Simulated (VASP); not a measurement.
# In2SiS5 (I-4m2) in VASP: single point with PBE

Aim: the single point of In2SiS5 with PBE.

Everything below comes from runs of VASP 6.6.1. Logs are shortened: lines on timing, memory, paths and dates and some standing lists are left out, and cuts for length are marked.

## 1. The cell of the first run

Symmetry: I-4m2, No. 119, tetragonal system. The conventional cell has a = 7.037 Å, b = 7.037 Å, c = 6.718 Å, α = 90.00°, β = 90.00°, γ = 90.00°. In (site symmetry -4m2) has 10 S at 3.01 to 3.36 Å and 4 In at 3.90 Å and 4 Si at 3.90 Å within 4.0 Å. Within 3.6 Å of In (site symmetry -4m2) lie 4 S at 2.76 Å and 2 Si at 3.36 Å. Within 2.9 Å of Si (site symmetry -4m2) lie 4 S at 2.21 Å. S (site symmetry 2) has 1 Si at 2.21 Å and 3 In at 2.76 to 3.01 Å and 4 S at 3.01 to 3.13 Å within 3.2 Å. S (site symmetry -4m2) has 8 S at 3.01 Å and 6 In at 3.36 to 3.90 Å and 4 Si at 3.90 Å within 4.0 Å.

The cell was generated, and may not be a known phase.

## 2. Single point, PBE

Input file INCAR:

```
  PREC = Accurate
  ENCUT = 500
  EDIFF = 1E-6
  ISMEAR = 0
  SIGMA = 0.15
  LREAL = F
  LASPH = T
  NELM = 120
  ALGO = Normal
  ISIF = 2
  LWAVE = F
  LCHARG = F
  GGA = PE
  NBANDS = 40
  GGA_COMPAT = F
```

Input file KPOINTS:

```
regular mesh
0
Gamma
  3 3 3
```

Input file POSCAR:

```
In2SiS5
1.0
   -3.5184527779      3.5184527779      3.3592162775
    3.5184527779     -3.5184527779      3.3592162775
    3.5184527779      3.5184527779     -3.3592162775
In Si S
2 1 5
Direct
    0.2500000000      0.7500000000      0.5000000000
    0.5000000000      0.5000000000      0.0000000000
    0.0000000000      0.0000000000      0.0000000000
    0.7776477393      0.7776477393      0.5552954786
    0.2223522607      0.2223522607      0.4447045214
    0.2223522607      0.7776477393      0.0000000000
    0.7776477393      0.2223522607      0.0000000000
    0.7500000000      0.2500000000      0.5000000000
```

Potentials or basis: VASP PAW PBE potentials, release 64 (In_d, Si, S).

Started as:

```console
$ cat potpaw_PBE.64/In_d/POTCAR potpaw_PBE.64/Si/POTCAR potpaw_PBE.64/S/POTCAR > POTCAR
$ mpirun -np 1 vasp_std > vasp.out
```

OUTCAR:

```text
PREC = Accurate
   ENCUT = 500
   EDIFF = 1E-6
   ISMEAR = 0
   LREAL = F
   LASPH = T
   NELM = 120
   ISIF = 2
   GGA = PE

 ion  position               nearest neighbor table
   1  0.250  0.750  0.500-   4 3.01   7 3.01   4 3.01   5 3.01   6 3.01   6 3.01   5 3.01   7 3.01
                             8 3.36   8 3.36   2 3.90   2 3.90   2 3.90   2 3.90
   2  0.500  0.500  0.000-   4 2.76   6 2.76   7 2.76   5 2.76   3 3.36   3 3.36   1 3.90   1 3.90
                             1 3.90   1 3.90
   3  0.000  0.000  0.000-   4 2.21   5 2.21   6 2.21   7 2.21   2 3.36   2 3.36
   4  0.778  0.778  0.555-   3 2.21   2 2.76   1 3.01   1 3.01
   5  0.222  0.222  0.445-   3 2.21   2 2.76   1 3.01   1 3.01
   6  0.222  0.778  0.000-   3 2.21   2 2.76   1 3.01   1 3.01
   7  0.778  0.222  0.000-   3 2.21   2 2.76   1 3.01   1 3.01
   8  0.750  0.250  0.500-   1 3.36   1 3.36

  LATTYP: Found a body centered tetragonal cell.
 ALAT       =     7.0369055558
 C/A-ratio  =     0.9547424648

  Lattice vectors:

 A1 = (  -3.5184527779,   3.5184527779,   3.3592162775)
 A2 = (   3.5184527779,  -3.5184527779,   3.3592162775)
 A3 = (   3.5184527779,   3.5184527779,  -3.3592162775)

Analysis of symmetry for initial positions (statically):
=====================================================================
 Subroutine PRICEL returns:
 Original cell was already a primitive cell.

 Routine SETGRP: Setting up the symmetry group for a
 body centered tetragonal supercell.

 Subroutine GETGRP returns: Found  8 space group operations
 (whereof  8 operations were pure point group operations)
 out of a pool of 16 trial point group operations.

The static configuration has the point symmetry D_2d.

Analysis of symmetry for dynamics (positions and initial velocities):
=====================================================================
 Subroutine PRICEL returns:
 Original cell was already a primitive cell.

 Routine SETGRP: Setting up the symmetry group for a
 body centered tetragonal supercell.

 Subroutine GETGRP returns: Found  8 space group operations
 (whereof  8 operations were pure point group operations)
 out of a pool of 16 trial point group operations.

The dynamic configuration has the point symmetry D_2d.

 Subroutine INISYM returns: Found  8 space group operations
 (whereof  8 operations are pure point group operations),
 and found     1 'primitive' translations

----------------------------------------------------------------------------------------

                                     Primitive cell

  volume of cell :     166.3418

  direct lattice vectors                    reciprocal lattice vectors
    -3.518452778  3.518452778  3.359216277     0.000000000  0.142107918  0.148844242
     3.518452778 -3.518452778  3.359216277     0.142107918  0.000000000  0.148844242
     3.518452778  3.518452778 -3.359216277     0.142107918  0.142107918  0.000000000

  length of vectors
     6.003611738  6.003611738  6.003611738     0.205789380  0.205789380  0.200970945

  position of ions in fractional coordinates (direct lattice)
     0.250000000  0.750000000  0.500000000
     0.500000000  0.500000000  0.000000000
     0.000000000  0.000000000  0.000000000
     0.777647739  0.777647739  0.555295479
     0.222352261  0.222352261  0.444704521
     0.222352261  0.777647739  0.000000000
     0.777647739  0.222352261  0.000000000
     0.750000000  0.250000000  0.500000000

  ion indices of the primitive-cell ions
   primitive index   ion index
                 1           1
                 2           2
                 3           3
                 4           4
                 5           5
                 6           6
                 7           7
                 8           8

----------------------------------------------------------------------------------------

 KPOINTS: regular mesh

Automatic generation of k-mesh.
 Grid dimensions read from file:
 generate k-points for:    3    3    3

 Generating k-lattice:

  Cartesian coordinates                     Fractional coordinates (reciprocal lattice)
     0.000000000  0.047369306  0.049614747     0.333333333  0.000000000  0.000000000
     0.047369306  0.000000000  0.049614747     0.000000000  0.333333333  0.000000000
     0.047369306  0.047369306  0.000000000     0.000000000  0.000000000  0.333333333

  Length of vectors
     0.068596460  0.068596460  0.066990315

  Shift w.r.t. Gamma in fractional coordinates (k-lattice)
     0.000000000  0.000000000  0.000000000

 Subroutine IBZKPT returns following result:
 ===========================================

 Found      6 irreducible k-points:

 Following reciprocal coordinates:
            Coordinates               Weight
  0.000000  0.000000  0.000000      1.000000
  0.333333 -0.000000  0.000000      8.000000
  0.333333  0.333333  0.000000      8.000000
 -0.333333  0.333333  0.000000      4.000000
 -0.333333  0.333333  0.333333      4.000000
 -0.333333 -0.333333  0.333333      2.000000
   k-points           NKPTS =      6   k-points in BZ     NKDIM =      6   number of bands    NBANDS=     40
   number of dos      NEDOS =    301   number of ions     NIONS =      8
   total plane-waves  NPLWV = 110592
   dimension x,y,z NGX =    48 NGY =   48 NGZ =   48
   dimension x,y,z NGXF=    96 NGYF=   96 NGZF=   96
   ions per type =               2   1   5
   NGX,Y,Z   is equivalent  to a cutoff of  13.29, 13.29, 13.29 a.u.
   NGXF,Y,Z  is equivalent  to a cutoff of  26.58, 26.58, 26.58 a.u.
 SYSTEM =  unknown system
   PREC   = accura    normal or accurate (medium, high low for compatibility)
   ISTART =      0    job   : 0-new  1-cont  2-samecut
   ICHARG =      2    charge: 1-file 2-atom 10-const
   ISPIN  =      1    spin polarized calculation?
   LNONCOLLINEAR =      F non collinear calculations
   LSORBIT =      F    spin-orbit coupling
   LASPH  =      T    aspherical Exc in radial PAW
   ENCUT  =  500.0 eV  36.75 Ry    6.06 a.u.  10.95 10.95 10.95*2*pi/ulx,y,z
   NELM   =    120;   NELMIN=  2; NELMDL= -5     # of ELM steps
   EDIFF  = 0.1E-05   stopping-criterion for ELM
   LREAL  =      F    real-space projection
[... 7 lines left out ...]
   TEBEG  =    0.0;   TEEND  =   0.0 temperature during run
   PSTRESS=    0.0 pullay stress
   NELECT =      60.0000    total number of electrons
   NUPDOWN=      -1.0000    fix difference up-down
   EMIN   =  10.00;   EMAX   =-10.00  energy-range for DOS
   EFERMI =   0.00;   METHOD = LEGACY
   ISMEAR =     0;   SIGMA  =   0.15  broadening in eV -4-tet -1-fermi 0-gaus
   EFERMI_NEDOS =   21; number of points for ismear=-14 and -15
   IALGO  =     38    algorithm
   IMIX   =      4    mixing-type and parameters
     AMIX     =   0.40;   BMIX     =  1.00
     AMIX_MAG =   1.60;   BMIX_MAG =  1.00
  volume/ion in A,a.u.               =      20.79       140.32
  Fermi-wavevector in a.u.,A,eV,Ry     =   1.165355  2.202201 18.477412  1.358051
  Thomas-Fermi vector in A             =   2.301881
   LORBIT       =      0    0 simple, 1 ext, 2 COOP (PROOUT), +10 PAW based schemes
   GGA     = PE    functional components
   LHFCALC =     F    Hartree Fock is set to
   AEXX    =    0.0000 exact exchange contribution
   IVDW    =     0    specifies the selected vdW correction
   LEPSILON=     F    determine dielectric tensor
   LRPA    =     F    only Hartree local field effects (RPA)
 non-spin polarized calculation
 Gauss-broadening in eV      SIGMA  =   0.15
  energy-cutoff  :      500.00
  volume of cell :      166.34
 maximum number of plane-waves:      4232
 NGX is ok and might be reduce to    48

 number of electron      60.0000009 magnetization

 Free energy of the ion-electron system (eV)
  ---------------------------------------------------
  ext. energy  EPLUGINS =         0.00000000
  ---------------------------------------------------
  free energy    TOTEN  =       -29.31433003 eV

  energy without entropy =      -29.24235943  energy(sigma->0) =      -29.27834473

 E-fermi :   5.9493     XC(G=0): -10.0410

 val. band max:        5.8992740990   @ k =  -0.3333  -0.3333   0.3333
 cond. band min:       5.9798875768   @ k =   0.3333   0.3333   0.0000
 fundamental gap:      0.0806134778
 Fermi energy:         5.9493234344

 k-point     1 :       0.0000    0.0000    0.0000
  band No.  band energies     occupation
      1      -8.8787      2.00000
      2      -8.7787      2.00000
      3      -8.5738      2.00000
      4      -8.5738      2.00000
      5      -8.5548      2.00000
      6      -8.5534      2.00000
[... 32 lines left out ...]
     39      12.3839      0.00000
     40      13.0140      0.00000

 k-point     2 :       0.3333   -0.0000    0.0000
  band No.  band energies     occupation
      1      -8.7742      2.00000
      2      -8.7150      2.00000
      3      -8.5760      2.00000
      4      -8.5734      2.00000
      5      -8.5583      2.00000
      6      -8.5149      2.00000
[... 32 lines left out ...]
     39      11.5379      0.00000
     40      11.9322      0.00000

 k-point     3 :       0.3333    0.3333    0.0000
  band No.  band energies     occupation
      1      -8.8397      2.00000
      2      -8.6868      2.00000
      3      -8.5788      2.00000
      4      -8.5745      2.00000
      5      -8.5554      2.00000
      6      -8.3849      2.00000
[... 32 lines left out ...]
     39      11.1209      0.00000
     40      11.7475      0.00000

 k-point     4 :      -0.3333    0.3333    0.0000
  band No.  band energies     occupation
      1      -8.8553      2.00000
      2      -8.6800      2.00000
      3      -8.5761      2.00000
      4      -8.5736      2.00000
      5      -8.5552      2.00000
      6      -8.4673      2.00000
[... 32 lines left out ...]
     39      11.4015      0.00000
     40      11.7247      0.00000

 k-point     5 :      -0.3333    0.3333    0.3333
  band No.  band energies     occupation
      1      -8.7527      2.00000
      2      -8.7311      2.00000
      3      -8.5741      2.00000
      4      -8.5720      2.00000
      5      -8.5560      2.00000
      6      -8.3830      2.00000
[... 32 lines left out ...]
     39      10.8612      0.00000
     40      11.1874      0.00000

 k-point     6 :      -0.3333   -0.3333    0.3333
  band No.  band energies     occupation
      1      -8.7727      2.00000
      2      -8.7338      2.00000
      3      -8.5729      2.00000
      4      -8.5729      2.00000
      5      -8.5546      2.00000
      6      -8.3370      2.00000
[... 32 lines left out ...]
     39       9.8473      0.00000
     40      10.0007      0.00000

------------------------ aborting loop because EDIFF is reached ----------------------------------------

  FORCE on cell =-STRESS in cart. coord.  units (eV):
  Direction    XX          YY          ZZ          XY          YZ          ZX
  --------------------------------------------------------------------------------------
  -------------------------------------------------------------------------------------
  Total       -0.3494687     -0.3494687      0.0183978      0.0000000      0.0000000      0.0000000
  in kB       -3.3660257     -3.3660257      0.1772043      0.0000000      0.0000000      0.0000000
  external PRESSURE =      -2.1849490 kB  Pullay stress =       0.0000000 kB

 VOLUME and BASIS-vectors are now :
 -----------------------------------------------------------------------------
  energy-cutoff  :      500.00
  volume of cell :      166.34
      direct lattice vectors                 reciprocal lattice vectors
    -3.518452778  3.518452778  3.359216277     0.000000000  0.142107918  0.148844242
     3.518452778 -3.518452778  3.359216277     0.142107918  0.000000000  0.148844242
     3.518452778  3.518452778 -3.359216277     0.142107918  0.142107918  0.000000000

 POSITION                                       TOTAL-FORCE (eV/Angst)
 -----------------------------------------------------------------------------------
      3.51845      0.00000      1.67961         0.000000      0.000000      0.000000
      0.00000      0.00000      3.35922         0.000000      0.000000      0.000000
      0.00000      0.00000      0.00000         0.000000      0.000000      0.000000
      1.95378      1.95378      3.35922         0.032659      0.032659      0.000000
      1.56467      1.56467      0.00000        -0.032659     -0.032659     -0.000000
      1.95378     -1.95378      3.35922         0.032659     -0.032659     -0.000000
     -1.95378      1.95378      3.35922        -0.032659      0.032659     -0.000000
      0.00000      3.51845      1.67961         0.000000      0.000000      0.000000
 -----------------------------------------------------------------------------------
    total drift:                               -0.000000      0.000000      0.000000

  FREE ENERGIE OF THE ION-ELECTRON SYSTEM (eV)
  ---------------------------------------------------
  free  energy   TOTEN  =       -29.3143300289 eV

  energy  without entropy=      -29.2423594286  energy(sigma->0) =      -29.27834473
```

Run time: 68 s. Hardware: 1 thread of Intel Xeon 8481C, shared host; peak memory 0.33 GiB.

What came out:

```
Free energy            : -29.3143 eV
Pressure               : -0.2 GPa
Largest force          : 0.046 eV/Å
Band gap on the k mesh : zero (bands 30 and 31 overlap by 0.21 eV)
```

Forces in eV/Å, atoms in the order of the input:
```
In   0.000  0.000  0.000
In   0.000  0.000  0.000
Si   0.000  0.000  0.000
S    0.033  0.033  0.000
S   -0.033 -0.033  0.000
S    0.033 -0.033  0.000
S   -0.033  0.033  0.000
S    0.000  0.000  0.000
```

Caveat: the k points lie up to 0.43 Å⁻¹ apart; semilocal functionals underestimate gaps, and a narrow one can read as zero; spin-orbit coupling is left out, which moves the levels of the heavy elements.

The gap in the log of VASP goes by the Fermi energy; the results here count the filled bands.